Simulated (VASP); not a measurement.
# Se (P3_121) in VASP: notebook, part 2 of 2

VASP 6.6.1. The steps go on from the part before.

**4. Single point, PBEsol**

This run uses another cell than the first one, of 19.85 Å³/atom.

File INCAR:

```
PREC     = Accurate       # precision mode
ENCUT    = 500            # plane-wave cutoff, eV
EDIFF    = 1E-6           # SCF threshold, eV
ISMEAR   = 0              # smearing method
SIGMA    = 0.01           # smearing width, eV
LREAL    = False          # projectors in reciprocal space
LASPH    = True           # aspherical terms in the spheres
NELM     = 120            # most SCF steps
ALGO     = Normal         # electronic algorithm
ISIF     = 2              # what is computed and relaxed
LWAVE    = False          # write WAVECAR
LCHARG   = False          # write CHGCAR
GGA      = PS             # functional
NBANDS   = 16             # bands
GGA_COMPAT= False
```

File KPOINTS:

```
Automatic mesh
0
Gamma
  6 6 6
```

File POSCAR:

```
Se
1.0
    3.6524040606      0.0000000000      0.0000000000
   -1.8262020303      3.1630747013      0.0000000000
    0.0000000000      0.0000000000      5.1545822350
Se
3
Direct
    0.2807486204      0.0000000000      0.3333333333
    0.0000000000      0.2807486204      0.6666666667
    0.7192513796      0.7192513796      0.0000000000
```

Potentials or basis: VASP PAW PBE potentials, release 64 (Se).

Launch:

```sh
> cat potpaw_PBE.64/Se/POTCAR > POTCAR
> mpirun -np 1 vasp_std > vasp.out
```

OUTCAR:

```text
PREC = Accurate
   ENCUT = 500
   EDIFF = 1E-6
   ISMEAR = 0
   LREAL = False
   LASPH = True
   NELM = 120
   ISIF = 2
   GGA = PS

 ion  position               nearest neighbor table
   1  0.281  0.000  0.333-   3 2.47   2 2.47
   2  0.000  0.281  0.667-   3 2.47   1 2.47
   3  0.719  0.719  0.000-   2 2.47   1 2.47

  LATTYP: Found a hexagonal cell.
 ALAT       =     3.6524040606
 C/A-ratio  =     1.4112847728

  Lattice vectors:
[... 650 lines left out ...]

  FORCE on cell =-STRESS in cart. coord.  units (eV):
  Direction    XX          YY          ZZ          XY          YZ          ZX
  --------------------------------------------------------------------------------------
  -------------------------------------------------------------------------------------
  Total        3.8026477      3.8026477      3.8410326      0.0000000      0.0000000      0.0000000
  in kB      102.3092594    102.3092594    103.3419937      0.0000000      0.0000000      0.0000000
  external PRESSURE =     102.6535042 kB  Pullay stress =       0.0000000 kB

 VOLUME and BASIS-vectors are now :
 -----------------------------------------------------------------------------
  energy-cutoff  :      500.00
  volume of cell :       59.55
      direct lattice vectors                 reciprocal lattice vectors
     3.652404061  0.000000000  0.000000000     0.273792270  0.158074041  0.000000000
    -1.826202030  3.163074701  0.000000000     0.000000000  0.316148082  0.000000000
     0.000000000  0.000000000  5.154582235     0.000000000  0.000000000  0.194002143

 POSITION                                       TOTAL-FORCE (eV/Angst)
 -----------------------------------------------------------------------------------
      1.02541      0.00000      1.71819         0.021039      0.000000     -0.000000
     -0.51270      0.88803      3.43639        -0.010520      0.018221      0.000000
      1.31350      2.27505      0.00000        -0.010520     -0.018221     -0.000000
 -----------------------------------------------------------------------------------
    total drift:                               -0.000001     -0.000001     -0.000000

  FREE ENERGIE OF THE ION-ELECTRON SYSTEM (eV)
  ---------------------------------------------------
  free  energy   TOTEN  =       -11.2530622397 eV

  energy  without entropy=      -11.2529577601  energy(sigma->0) =      -11.25301000
```

OSZICAR:

```text
N       E                     dE             d eps       ncg     rms          rms(c)
DAV:   1     0.753946303790E+02    0.75395E+02   -0.75285E+03  1088   0.948E+02
DAV:   2    -0.722657849916E+01   -0.82621E+02   -0.77748E+02  1456   0.157E+02
DAV:   3    -0.112712434736E+02   -0.40447E+01   -0.40312E+01  1376   0.390E+01
DAV:   4    -0.112909373185E+02   -0.19694E-01   -0.19692E-01  1424   0.320E+00
DAV:   5    -0.112910350064E+02   -0.97688E-04   -0.97686E-04  1448   0.215E-01    0.867E+00
DAV:   6    -0.112630676707E+02    0.27967E-01   -0.21772E-02  1352   0.796E-01    0.528E+00
DAV:   7    -0.112534100483E+02    0.96576E-02   -0.27167E-02  1288   0.103E+00    0.130E-01
DAV:   8    -0.112530574677E+02    0.35258E-03   -0.30008E-03  1320   0.340E-01    0.847E-02
DAV:   9    -0.112530575453E+02   -0.77666E-07   -0.14443E-04  1480   0.672E-02    0.496E-02
DAV:  10    -0.112530627530E+02   -0.52076E-05   -0.10229E-05  1376   0.209E-02    0.107E-02
DAV:  11    -0.112530622397E+02    0.51329E-06   -0.18958E-06  1048   0.969E-03
   1 F= -.11253062E+02 E0= -.11253010E+02  d E =-.104480E-03
```

stdout:

```text
POSCAR found type information on POSCAR Se
 POSCAR found :  1 types and       3 ions
 scaLAPACK will be used
 -----------------------------------------------------------------------------
|                                                                             |
|                                                                             |
|     You enforced a specific xc type in the INCAR file but a different       |
|     I HOPE YOU KNOW WHAT YOU ARE DOING!                                     |
|                                                                             |
 -----------------------------------------------------------------------------

 LDA part: xc-table for (Slater+PW92), standard interpolation
 POSCAR, INCAR and KPOINTS ok, starting setup
 FFT: planning ... GRIDC
 FFT: planning ... GRID_SOFT
 FFT: planning ... GRID
 WAVECAR not read
 entering main loop
```

It took 26 s on 1 thread of Intel Xeon 8481C, shared host; peak memory 0.18 GiB.

What came out:

| Property | Result |
| --- | --- |
| Free energy | -11.2531 eV |
| Pressure | 10.3 GPa |
| Largest force | 0.021 eV/Å |
| Band gap on the k mesh | zero (filled and empty bands touch) |

Forces on the atoms (eV/Å):
```
Se   0.021  0.000  0.000
Se  -0.011  0.018  0.000
Se  -0.011 -0.018  0.000
```

Stress tensor (GPa, compression positive):
```
10.23  0.00  0.00
 0.00 10.23  0.00
 0.00  0.00 10.33
```

Caveat: the cell stands under pressure; the PAW data sets were made with another functional, which shifts forces and pressure a little.

**5. Relaxation of cell and atoms, PBEsol, target pressure 10 GPa, at which the enthalpy is minimised**

This run uses another cell than the first one, of 24.11 Å³/atom.

File INCAR:

```
SYSTEM = Se
ALGO     = Normal         ! electronic algorithm
EDIFF    = 1E-7           ! SCF threshold, eV
EDIFFG   = -0.002         ! ionic threshold
ENCUT    = 500            ! plane-wave cutoff, eV
GGA      = PS             ! functional
GGA_COMPAT= .False.      
IBRION   = 2              ! ionic algorithm
ISIF     = 3              ! what is computed and relaxed
ISMEAR   = 0              ! smearing method
LASPH    = .True.         ! aspherical terms in the spheres
LCHARG   = .False.        ! write CHGCAR
LREAL    = .False.        ! projectors in reciprocal space
LWAVE    = .False.        ! write WAVECAR
NELM     = 120            ! most SCF steps
NELMIN   = 4            
NSW      = 100            ! ionic steps
PREC     = Accurate       ! precision mode
PSTRESS  = 100.0        
SIGMA    = 0.01           ! smearing width, eV
```

File KPOINTS:

```
k-points
0
Gamma
  6 6 6
  0 0 0
```

File POSCAR:

```
Se
1.0
    4.0376719903      0.0000000000      0.0000000000
   -2.0188359952      3.4967265158      0.0000000000
    0.0000000000      0.0000000000      5.1227042719
Se
3
Direct
    0.2487243637      0.0000000000      0.3333333333
    0.0000000000      0.2487243637      0.6666666667
    0.7512756363      0.7512756363      0.0000000000
```

Launch:

```sh
> cat potpaw_PBE.64/Se/POTCAR > POTCAR
> mpirun -np 1 vasp_std > vasp.out
```

It took 8.6 min on 1 thread of Intel Xeon 8481C, shared host; peak memory 0.2 GiB.

Results (log left out):

```
Free energy                                                : -11.2596 eV
Relaxed volume                                             : 19.88 Å³/atom
Relaxed cell                                               : a = 3.654 Å, b = 3.654 Å, c = 5.158 Å, α = 90.00°, β = 90.00°, γ = 120.00°
Space group after relaxing (to 0.1 Å)                      : P3_121 (No. 152)
Energy change on relaxing (the run minimises the enthalpy) : +99.7 meV/atom
Ionic steps                                                : 15
Pressure after relaxing                                    : 10.0 GPa
Band gap on the k mesh                                     : zero (filled and empty bands touch)
```

Step by step:
```csv
step,energy change (eV),largest force (eV/Å),pressure (GPa),volume (Å³)
1,0.0000,0.0331,0.17,72.33
2,0.9238,2.1240,24.94,57.93
3,0.2126,0.9425,9.82,64.78
4,0.2198,0.5980,10.15,62.66
5,0.3717,0.1470,12.85,58.77
6,0.1908,0.2222,5.42,61.99
7,0.2786,0.0194,9.70,60.02
8,0.2857,0.0168,9.75,59.87
9,0.2930,0.0143,9.80,59.74
10,0.2948,0.0139,9.82,59.71
11,0.3109,0.0109,10.38,59.46
12,0.3003,0.0053,10.01,59.62
13,0.3001,0.0055,10.01,59.63
14,0.2997,0.0038,10.00,59.63
15,0.2990,0.0001,10.00,59.64
```

Final structure:
```
Se
1.0
     3.65398    0.00000    0.00000
    -1.82699    3.16444    0.00000
     0.00000    0.00000    5.15824
Se
3
Direct
  0.28130 0.00000 0.33333
  0.00000 0.28130 0.66667
  0.71870 0.71870 0.00000
```

Levels at points of the mesh, in eV from the Fermi level:
| k point | band 6 | band 7 | band 8 | band 9 | band 10 | band 11 | band 12 | band 13 |
| --- | --- | --- | --- | --- | --- | --- | --- | --- |
| (0.00, 0.00, 0.00) | -3.10 | -2.15 | -2.15 | -1.29 | 1.32 | 1.32 | 2.34 | 5.91 |
| (0.50, 0.00, 0.00) | -5.37 | -4.92 | -1.19 | -0.92 | 0.74 | 0.75 | 2.73 | 4.66 |
| (0.00, 0.00, 0.50) | -3.22 | -1.59 | -0.99 | -0.99 | 0.34 | 0.61 | 0.61 | 4.29 |
| (0.50, 0.00, 0.50) | -4.70 | -3.54 | -3.22 | -0.58 | 0.26 | 2.43 | 3.35 | 5.13 |

Caveat: the cell is relaxed towards a set pressure, so the run minimises the enthalpy, not the energy; the volume moved by over 15 % at a fixed basis, so the end points are rough; the PAW data sets were made with another functional, which shifts forces and pressure a little.

**6. Relaxation of cell and atoms, PBEsol, target pressure 15 GPa, at which the enthalpy is minimised**

This run uses another cell than the first one, of 24.11 Å³/atom.

File INCAR:

```
PREC = Accurate
ENCUT = 500
EDIFF = 1E-7
ISMEAR = 0
SIGMA = 0.01
LREAL = F
LASPH = T
NELM = 120
ALGO = Normal
ISIF = 3
LWAVE = F
LCHARG = F
GGA = PS
IBRION = 2
NSW = 100
EDIFFG = -0.002
PSTRESS = 150.0
GGA_COMPAT = F
NELMIN = 4
```

File KPOINTS:

```
Automatic mesh
0
Gamma
  6 6 6
```

POSCAR is that of step 5.

Potentials or basis: VASP PAW PBE potentials, release 64 (Se).

Launch:

```sh
> cat potpaw_PBE.64/Se/POTCAR > POTCAR
> mpirun -np 1 vasp_std > vasp.out
```

It took 4.5 min on 1 thread of Intel Xeon 8481C, shared host; peak memory 0.2 GiB.

Results (log left out):

| Property | Result |
| --- | --- |
| Free energy | -11.0277 eV |
| Relaxed volume | 18.89 Å³/atom |
| Relaxed cell | a = 3.563 Å, b = 3.563 Å, c = 5.154 Å, α = 90.00°, β = 90.00°, γ = 120.00° |
| Space group after relaxing (to 0.1 Å) | P3_121 (No. 152) |
| Energy change on relaxing (the run minimises the enthalpy) | +177.0 meV/atom |
| Ionic steps | 22 |
| Pressure after relaxing | 15.0 GPa |
| Band gap on the k mesh | zero (bands 9 and 10 overlap by 0.04 eV) |

The path:
| step | energy change (eV) | largest force (eV/Å) | pressure (GPa) | volume (Å³) |
| --- | --- | --- | --- | --- |
| 1 | 0.0000 | 0.0331 | 0.17 | 72.33 |
| 2 | 2.3965 | 3.7646 | 49.50 | 51.40 |
| 3 | 0.3896 | 1.3124 | 14.20 | 62.42 |
| 4 | 0.4207 | 1.3691 | 14.90 | 62.07 |
| 5 | 0.4426 | 0.7676 | 15.77 | 59.23 |
| 6 | 1.0425 | 0.0578 | 25.58 | 52.57 |
| 7 | 0.6740 | 0.2616 | 19.88 | 55.59 |
| 8 | 0.3011 | 0.2650 | 7.52 | 60.05 |
| 9 | 0.4734 | 0.0075 | 14.39 | 57.33 |
| 10 | 0.4767 | 0.0119 | 14.49 | 57.30 |
| 11 | 0.4971 | 0.0041 | 14.74 | 57.04 |
| 12 | 0.5177 | 0.0076 | 14.92 | 56.81 |
| 13 | 0.5254 | 0.0150 | 14.96 | 56.73 |
| 14 | 0.5356 | 0.0116 | 15.07 | 56.62 |
| 15 | 0.5283 | 0.0142 | 14.99 | 56.70 |
| 16 | 0.5294 | 0.0138 | 15.00 | 56.68 |
| 17 | 0.5304 | 0.0079 | 15.00 | 56.67 |
| 18 | 0.5317 | 0.0003 | 15.00 | 56.66 |
| 19 | 0.5315 | 0.0004 | 15.02 | 56.66 |
| 20 | 0.5315 | 0.0005 | 15.02 | 56.66 |
| 21 | 0.5287 | 0.0014 | 14.95 | 56.69 |
| 22 | 0.5309 | 0.0000 | 15.00 | 56.67 |

Final structure:
```
Se
1.0
     3.56312    0.00000    0.00000
    -1.78156    3.08575    0.00000
     0.00000    0.00000    5.15395
Se
3
Direct
  0.28911 0.00000 0.33333
  0.00000 0.28911 0.66667
  0.71089 0.71089 0.00000
```

Levels at points of the mesh, in eV from the Fermi level:
```
           k point  band 7  band 8  band 9  band 10  band 11  band 12
(0.00, 0.00, 0.00)   -2.10   -2.10   -1.41     1.48     1.48     2.62
(0.50, 0.00, 0.00)   -5.10   -1.02   -0.80     0.67     0.69     2.43
(0.00, 0.00, 0.50)   -1.44   -0.79   -0.79     0.30     0.76     0.76
(0.50, 0.00, 0.50)   -3.71   -3.45   -0.68     0.00     2.62     3.55
```

Caveat: the cell is relaxed towards a set pressure, so the run minimises the enthalpy, not the energy; the volume moved by over 15 % at a fixed basis, so the end points are rough; the PAW data sets were made with another functional, which shifts forces and pressure a little.

**7. Overview**

```csv
task,cell,gap on the mesh (eV),pressure (GPa),largest force (eV/Å)
single point,"a = 3.817, b = 3.817, c = 5.142 Å, angles 90.0, 90.0, 120.0°, 3 atoms, atomic positions A",0.10,4.2,0.03
single point,"a = 4.038, b = 4.038, c = 5.123 Å, angles 90.0, 90.0, 120.0°, 3 atoms, atomic positions B",0.43,0.2,0.03
single point,"a = 3.652, b = 3.652, c = 5.155 Å, angles 90.0, 90.0, 120.0°, 3 atoms, atomic positions C",none,10.3,0.02
relaxation of cell and atoms,"relaxed to 10 GPa from a = 4.038, b = 4.038, c = 5.123 Å, angles 90.0, 90.0, 120.0°, 3 atoms, atomic positions B",none,10.0,-
relaxation of cell and atoms,"relaxed to 15 GPa from a = 4.038, b = 4.038, c = 5.123 Å, angles 90.0, 90.0, 120.0°, 3 atoms, atomic positions B",none,15.0,-
```

Alike in all rows: level PBEsol; potentials or basis VASP PAW PBE potentials, release 64 (Se); no spin polarisation; k mesh 6 × 6 × 6; cutoff (eV) 500; smearing gaussian 0.01 eV.

Caveats: the PAW data sets were made with another functional, which shifts forces and pressure a little; the cell stands under pressure (at least some runs); the cell is relaxed towards a set pressure, so the run minimises the enthalpy, not the energy (at least some runs); the volume moved by over 15 % at a fixed basis, so the end points are rough (at least some runs).

Absolute energies hang on the potentials; compare differences alone.
